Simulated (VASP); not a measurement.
Runs of VASP 6.6.1 on TlCl. The structure is that of space group Pm-3m (No. 221), or close to it. The cells are those of the table. 

| task | spin | cell | k mesh | smearing | gap on the mesh (eV) | pressure (GPa) |
| --- | --- | --- | --- | --- | --- | --- |
| single point | non-collinear, zero start, SOC | a = 3.889 Å, 2 atoms | 8 × 8 × 8 | gaussian 0.02 eV | - | 0.0 |
| single point | off | a = 3.897 Å, 2 atoms | 8 × 8 × 8 | gaussian 0.02 eV | 2.20 | 0.0 |
| single point | off | a = 3.837 Å, 2 atoms | 6 × 6 × 6 | gaussian 0.1 eV | 2.09 | (a) |
| relaxation of cell and atoms | off | relaxed from a = 3.837 Å, 2 atoms | 8 × 8 × 8 | gaussian 0.02 eV | 2.20 | 0.0 |

Alike in all rows: level PBE; potentials or basis VASP PAW PBE potentials, release 64 (Tl_d, Cl); cutoff (eV) 500.

**Question.** Estimate the missing entries.

**Answer.** (a) 1.1.

Caveats: spin-orbit coupling is left out, which moves the levels of the heavy elements (at least some runs).

A k mesh can miss the band edges, and rows without SOC leave out spin-orbit coupling on Tl.

Wall-clock times with 2 atoms in the input: PBE single point (2 runs), 14 to 19 s each; PBE cell relaxation, 44 s; PBE single point with spin-orbit coupling, 76 s. They ran on one MPI rank of Intel Xeon Platinum 8375C (Ice Lake). This isn't a like-for-like benchmark. The hosts were shared with other jobs, which can slow a run.
